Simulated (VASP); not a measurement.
# TaCl2F (I4_1/amd) in VASP: single point with PBE

Aim: the single point of TaCl2F with PBE.

All numbers are computed with VASP 6.6.1; they aren't measurements. Logs are shortened: lines on timing, memory, paths and dates and some standing lists are left out, and cuts for length are marked.

### 1 The cell of the first run

Symmetry: I4_1/amd, No. 141, tetragonal system. The conventional cell has a = 5.039 Å, b = 5.039 Å, c = 10.521 Å, α = 90.00°, β = 90.00°, γ = 90.00°. Within 3.2 Å of Ta (site symmetry -4m2) lie 6 Cl at 2.44 to 2.53 Å. Cl (site symmetry 2mm) has 3 Ta at 2.44 to 2.53 Å and 3 F at 2.53 to 2.82 Å within 3.2 Å. Within 3.3 Å of F (site symmetry -4m2) lie 6 Cl at 2.53 to 2.82 Å.

The cell was generated, and may not be a known phase.

### 2 Single point, PBE

INCAR reads:

```
SYSTEM = TaCl2F
PREC     = Accurate       ! precision mode
ENCUT    = 600            ! plane-wave cutoff, eV
EDIFF    = 1E-6           ! SCF threshold, eV
ISMEAR   = 0              ! smearing method
SIGMA    = 0.15           ! smearing width, eV
LREAL    = .FALSE.        ! projectors in reciprocal space
LASPH    = .TRUE.         ! aspherical terms in the spheres
NELM     = 120            ! most SCF steps
ALGO     = Normal         ! electronic algorithm
ISIF     = 2              ! what is computed and relaxed
LWAVE    = .FALSE.        ! write WAVECAR
LCHARG   = .TRUE.         ! write CHGCAR
GGA      = PE             ! functional
LELF     = .TRUE.         ! ELF
LVHAR    = .TRUE.       
NBANDS   = 42             ! bands
GGA_COMPAT= .FALSE.
```

KPOINTS reads:

```
Automatic mesh
0
G
  3 3 3
  0 0 0
```

POSCAR reads:

```
TaCl2F
1.0
   -2.5193335341      2.5193335341      5.2604608968
    2.5193335341     -2.5193335341      5.2604608968
    2.5193335341      2.5193335341     -5.2604608968
Ta Cl F
2 4 2
Direct
    0.7500000000      0.2500000000      0.5000000000
    0.0000000000      0.0000000000      0.0000000000
    0.5181461073      0.0181461073      0.5000000000
    0.2318538927      0.2318538927      0.0000000000
    0.7681461073      0.7681461073      0.0000000000
    0.9818538927      0.4818538927      0.5000000000
    0.5000000000      0.5000000000      0.0000000000
    0.2500000000      0.7500000000      0.5000000000
```

Potentials or basis: VASP PAW PBE potentials, release 64 (Ta_pv, Cl, F).

Command:

```bash
cat potpaw_PBE.64/Ta_pv/POTCAR potpaw_PBE.64/Cl/POTCAR potpaw_PBE.64/F/POTCAR > POTCAR
mpirun -np 1 vasp_std > vasp.out
```

OUTCAR:

```text
SYSTEM = TaCl2F
   PREC = Accurate
   ENCUT = 600
   EDIFF = 1E-6
   ISMEAR = 0
   LREAL = .FALSE.
   LASPH = .TRUE.
   NELM = 120
   ISIF = 2
   GGA = PE

 ion  position               nearest neighbor table
   1  0.750  0.250  0.500-   3 2.44   6 2.44   4 2.53   5 2.53   5 2.53   4 2.53
   2  0.000  0.000  0.000-   4 2.44   5 2.44   3 2.53   6 2.53   3 2.53   6 2.53
   3  0.518  0.018  0.500-   1 2.44   2 2.53   2 2.53
   4  0.232  0.232  0.000-   2 2.44   1 2.53   1 2.53
   5  0.768  0.768  0.000-   2 2.44   1 2.53   1 2.53
   6  0.982  0.482  0.500-   1 2.44   2 2.53   2 2.53
   7  0.500  0.500  0.000-
   8  0.250  0.750  0.500-

  LATTYP: Found a body centered tetragonal cell.
 ALAT       =     5.0386670682
 C/A-ratio  =     2.0880367072

  Lattice vectors:

 A1 = (  -2.5193335341,   2.5193335341,   5.2604608968)
 A2 = (   2.5193335341,  -2.5193335341,   5.2604608968)
 A3 = (   2.5193335341,   2.5193335341,  -5.2604608968)

Analysis of symmetry for initial positions (statically):
=====================================================================
 Subroutine PRICEL returns:
 Original cell was already a primitive cell.

 Routine SETGRP: Setting up the symmetry group for a
 body centered tetragonal supercell.

 Subroutine GETGRP returns: Found 16 space group operations
 (whereof  8 operations were pure point group operations)
 out of a pool of 16 trial point group operations.

The static configuration has the point symmetry D_2d.
 The point group associated with its full space group is D_4h.

Analysis of symmetry for dynamics (positions and initial velocities):
=====================================================================
 Subroutine PRICEL returns:
 Original cell was already a primitive cell.

 Routine SETGRP: Setting up the symmetry group for a
 body centered tetragonal supercell.

 Subroutine GETGRP returns: Found 16 space group operations
 (whereof  8 operations were pure point group operations)
 out of a pool of 16 trial point group operations.

The dynamic configuration has the point symmetry D_2d.
 The point group associated with its full space group is D_4h.

 Subroutine INISYM returns: Found 16 space group operations
 (whereof  8 operations are pure point group operations),
 and found     1 'primitive' translations

[... 89 lines left out ...]
   EDIFFG = 0.1E-04   stopping-criterion for IOM
   NSW    =      0    number of steps for IOM
   IBRION =     -1    ionic relax: 0-MD 1-quasi-New 2-CG
   NFREE  =      0    steps in history (QN), initial steepest desc. (CG)
   ISIF   =      2    stress and relaxation
   ISYM   =      2    0-nonsym 1-usesym 2-fastsym
   POTIM  = 0.5000    time-step for ionic-motion
   TEBEG  =    0.0;   TEEND  =   0.0 temperature during run
   PSTRESS=    0.0 pullay stress
   NELECT =      64.0000    total number of electrons
   NUPDOWN=      -1.0000    fix difference up-down
   EMIN   =  10.00;   EMAX   =-10.00  energy-range for DOS
   EFERMI =   0.00;   METHOD = LEGACY
   ISMEAR =     0;   SIGMA  =   0.15  broadening in eV -4-tet -1-fermi 0-gaus
   EFERMI_NEDOS =   21; number of points for ismear=-14 and -15
   IALGO  =     38    algorithm
   IMIX   =      4    mixing-type and parameters
     AMIX     =   0.40;   BMIX     =  1.00
     AMIX_MAG =   1.60;   BMIX_MAG =  1.00
  volume/ion in A,a.u.               =      16.69       112.66
  Fermi-wavevector in a.u.,A,eV,Ry     =   1.281100  2.420928 22.330124  1.641218
  Thomas-Fermi vector in A             =   2.413490
   LORBIT       =      0    0 simple, 1 ext, 2 COOP (PROOUT), +10 PAW based schemes
   GGA     = PE    functional components
   LHFCALC =     F    Hartree Fock is set to
   AEXX    =    0.0000 exact exchange contribution
   IVDW    =     0    specifies the selected vdW correction
   LEPSILON=     F    determine dielectric tensor
   LRPA    =     F    only Hartree local field effects (RPA)
 non-spin polarized calculation
 Gauss-broadening in eV      SIGMA  =   0.15
  energy-cutoff  :      600.00
  volume of cell :      133.55
 maximum number of plane-waves:      4472
 NGX is ok and might be reduce to    54
   NGX = 25   NGY = 25   NGZ = 25

 number of electron      63.9999995 magnetization

 Free energy of the ion-electron system (eV)
  ---------------------------------------------------
  ext. energy  EPLUGINS =         0.00000000
  ---------------------------------------------------
  free energy    TOTEN  =       -37.91938757 eV

  energy without entropy =      -37.81824255  energy(sigma->0) =      -37.86881506

 E-fermi :   4.7893     XC(G=0): -10.5402

 val. band max:        4.7872693829   @ k =   0.3333  -0.0000   0.0000
 cond. band min:       4.8202002041   @ k =   0.0000   0.0000   0.0000
 fundamental gap:      0.0329308213
 Fermi energy:         4.7893309510

 k-point     1 :       0.0000    0.0000    0.0000
  band No.  band energies     occupation
      1     -31.2061      2.00000
      2     -31.2061      2.00000
      3     -31.1779      2.00000
      4     -31.1779      2.00000
      5     -31.0958      2.00000
      6     -31.0150      2.00000
[... 259 lines left out ...]
     41       9.1116      0.00000
     42       9.3189      0.00000

------------------------ aborting loop because EDIFF is reached ----------------------------------------

  FORCE on cell =-STRESS in cart. coord.  units (eV):
  Direction    XX          YY          ZZ          XY          YZ          ZX
  --------------------------------------------------------------------------------------
  -------------------------------------------------------------------------------------
  Total       -0.0745371     -0.0745371     -0.2454520      0.0000000     -0.0000000      0.0000000
  in kB       -0.8941861     -0.8941861     -2.9445714      0.0000000     -0.0000000      0.0000000
  external PRESSURE =      -1.5776479 kB  Pullay stress =       0.0000000 kB

 VOLUME and BASIS-vectors are now :
 -----------------------------------------------------------------------------
  energy-cutoff  :      600.00
  volume of cell :      133.55
      direct lattice vectors                 reciprocal lattice vectors
    -2.519333534  2.519333534  5.260460897     0.000000000  0.198465187  0.095048706
     2.519333534 -2.519333534  5.260460897     0.198465187  0.000000000  0.095048706
     2.519333534  2.519333534 -5.260460897     0.198465187  0.198465187  0.000000000

 POSITION                                       TOTAL-FORCE (eV/Angst)
 -----------------------------------------------------------------------------------
     -0.00000      2.51933      2.63023        -0.000000     -0.000000     -0.000000
      0.00000      0.00000      0.00000        -0.000000     -0.000000     -0.000000
      0.00000      2.51933      0.19091        -0.000000      0.000000     -0.022427
      0.00000      0.00000      2.43932         0.000000     -0.000000      0.022427
      0.00000      0.00000      8.08161         0.000000     -0.000000     -0.022427
     -0.00000      2.51933      5.06955        -0.000000      0.000000      0.022427
      0.00000      0.00000      5.26046        -0.000000     -0.000000     -0.000000
      2.51933     -0.00000      2.63023        -0.000000     -0.000000     -0.000000
 -----------------------------------------------------------------------------------
    total drift:                                0.000000      0.000000      0.000000

  FREE ENERGIE OF THE ION-ELECTRON SYSTEM (eV)
  ---------------------------------------------------
  free  energy   TOTEN  =       -37.9193875690 eV

  energy  without entropy=      -37.8182425530  energy(sigma->0) =      -37.86881506
```

Wall time 99 s (1 thread of Intel Xeon 8481C, shared host); peak memory 0.4 GiB.

Results:

```
Free energy            : -37.9194 eV
Pressure               : -0.2 GPa
Largest force          : 0.022 eV/Å
Band gap on the k mesh : zero (bands 32 and 33 overlap by 0.15 eV)
```

Forces on the atoms (eV/Å):
```
Ta   0.000  0.000  0.000
Ta   0.000  0.000  0.000
Cl   0.000  0.000 -0.022
Cl   0.000  0.000  0.022
Cl   0.000  0.000 -0.022
Cl   0.000  0.000  0.022
F    0.000  0.000  0.000
F    0.000  0.000  0.000
```

Levels at points of the mesh, in eV from the Fermi level:
| k point | band 28 | band 29 | band 30 | band 31 | band 32 | band 33 | band 34 | band 35 | band 36 | band 37 |
| --- | --- | --- | --- | --- | --- | --- | --- | --- | --- | --- |
| (0.00, 0.00, 0.00) | -0.72 | -0.72 | -0.61 | -0.61 | -0.10 | 0.03 | 0.03 | 0.31 | 0.63 | 0.88 |

Caveat: the k points lie up to 0.46 Å⁻¹ apart; spin-orbit coupling is left out, which moves the levels of the heavy elements.

The gap in the log of VASP goes by the Fermi energy; the results here count the filled bands.